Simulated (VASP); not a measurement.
A run of VASP 6.6.1 is set up as follows.

Contents of INCAR:

```
SYSTEM = BN
PREC = Accurate
ENCUT = 520
EDIFF = 1E-7
ISMEAR = 0
SIGMA = 0.05
LREAL = .False.
LASPH = .True.
NELM = 60
ALGO = Normal
ISIF = 2
LWAVE = .False.
LCHARG = .True.
GGA = PE
LELF = .True.
LVHAR = .True.
NBANDS = 36
```

File KPOINTS:

```
regular mesh
0
Gamma
  10 10 2
  0 0 0
```

Contents of POSCAR:

```
BN
1.0
   -2.5539396017      0.0000000000      0.0000000000
    1.2769698009     -2.2117765748      0.0000000000
   -0.5107879203      0.0000000000     12.6805650000
B N
6 6
Direct
    0.2875250667      0.6666666667      0.2290413333
    0.2208584000      0.6666666667      0.5623746667
    0.1541917333      0.6666666667      0.8957080000
    0.6541917333      0.3333333333      0.0623746667
    0.5875250667      0.3333333333      0.3957080000
    0.5208584000      0.3333333333      0.7290413333
    0.3124882667      0.6666666667      0.1042253333
    0.2458216000      0.6666666667      0.4375586667
    0.1791549333      0.6666666667      0.7708920000
    0.4791549333      0.3333333333      0.9375586667
    0.6124882667      0.3333333333      0.2708920000
    0.5458216000      0.3333333333      0.6042253333
```

Potentials or basis: VASP PAW PBE potentials, release 64 (B, N).

Launch:

```console
$ cat potpaw_PBE.64/B/POTCAR potpaw_PBE.64/N/POTCAR > POTCAR
$ mpirun -np 1 vasp_std > vasp.out
```

**Question.** Estimate the largest force.

**Answer.** 2.521 eV/Å.

**Question.** Predict the band gap on the k mesh.

**Answer.** 4.95 eV (least direct gap 7.09 eV).

Forces on the atoms (eV/Å):
```
B    0.148 -0.062  0.131
B   -0.001  0.000  0.074
B   -0.118 -0.197  0.013
B    2.359  0.067  0.004
B    0.002 -0.004  0.075
B   -0.024  0.002  0.079
N    0.241 -0.259  0.178
N    0.001  0.000 -0.074
N   -0.139  0.019 -0.144
N   -2.475  0.444 -0.192
N    0.008 -0.010 -0.068
N   -0.002  0.000 -0.076
```

Caveat: the cell differs from its parent crystal (the part above a cut slid along it); forces of over 1 eV/Å act on the atoms, so gaps and moduli don't describe the material at rest. A k mesh can miss the band edges.

The PBE single point behind this (12 atoms in its input) took 4.1 min of wall time on one MPI rank of Intel Xeon Platinum 8259CL (Skylake/Cascade Lake). The host was shared, so the time is rough.
